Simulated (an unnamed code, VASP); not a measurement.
# Ge in VASP and in the unnamed code

INCAR

```
ALGO = Normal
EDIFF = 1E-6
ENCUT = 520
GGA = PE
ISIF = 2
ISMEAR = 0
LASPH = True
LCHARG = False
LREAL = False
LWAVE = False
NBANDS = 66
NELM = 100
PREC = Accurate
SIGMA = 0.15
```

File KPOINTS:

```
k-points
0
Gamma
  10 10 10
```

POSCAR

```
Ge
1.0
    5.7610695419      0.0000000000      0.0000000000
    0.0000000000     -5.7610695419      0.0000000000
    0.0000000000      0.0000000000     -5.7610695419
Ge
8
Direct
    0.5000000000      0.0000000000      0.0000000000
    0.0000000000      0.5000000000      0.0000000000
    0.0000000000      0.0000000000      0.5000000000
    0.5000000000      0.5000000000      0.5000000000
    0.7500000000      0.7500000000      0.7500000000
    0.2500000000      0.2500000000      0.7500000000
    0.2500000000      0.7500000000      0.2500000000
    0.7500000000      0.2500000000      0.2500000000
```

Input for the unnamed code:

```yaml
crystal:
  lattice:
    - [5.7610695419, 0.0, 0.0]
    - [0.0, -5.7610695419, 0.0]
    - [0.0, 0.0, -5.7610695419]
  atoms:
    - { symbol: Ge, position: [0.5, 0.0, 0.0] }
    - { symbol: Ge, position: [0.0, 0.5, 0.0] }
    - { symbol: Ge, position: [0.0, 0.0, 0.5] }
    - { symbol: Ge, position: [0.5, 0.5, 0.5] }
    - { symbol: Ge, position: [0.75, 0.75, 0.75] }
    - { symbol: Ge, position: [0.25, 0.25, 0.75] }
    - { symbol: Ge, position: [0.25, 0.75, 0.25] }
    - { symbol: Ge, position: [0.75, 0.25, 0.25] }
basis:
  ecutwfc: 420
kpoints:
  mp_grid: { grid: [10, 10, 10] }
hamiltonian:
  xc: pbe
scf:
  occupations: { method: gaussian, width: 0.15 }
output:
  forces: true
  stress: true
  eigenvalues: true
  write_density: true
  write_potential: true
  elf: true
  volumetric_format: npy
```

Alike in both runs: task single point; functional PBE; k mesh 10 × 10 × 10; occupations gaussian, width 0.15 eV; no spin polarisation.

|  | VASP | unnamed code |
| --- | --- | --- |
| version | VASP 6.6.1 | unnamed code |
| potentials or method | VASP PAW PBE potentials, release 64 (Ge_d) | scalar-relativistic, plane waves, PAW |
| plane-wave cutoff (eV) | 520 | 420 |
| valence electrons in the cell | 112 | 112 |

|  | VASP | unnamed code | unnamed code less VASP |
| --- | --- | --- | --- |
| gap on the k mesh at the Fermi level (eV) | none | none | - |
| pressure (GPa) | 0.0 | 0.0 | +0.03 |

A gap of «none» marks a metal or a gap that the smearing closes. The functional is the same, so the differences come from potentials, cutoffs and numerics.

How long it took:

- unnamed code: 82 s of wall time on 2 threads of an Intel Xeon at 2.5 GHz (Skylake/Cascade Lake), started by `dft run input.yaml --threads 2 --pin off --max-ram 5120MiB --backend cpu --events-out ev --progress --plain --runs-dir out`.

Each time is that of a single run on a shared host, so it is rough. A run may also have computed things that aren't shown. The unnamed code was a development build. These times show the scale of the cost.
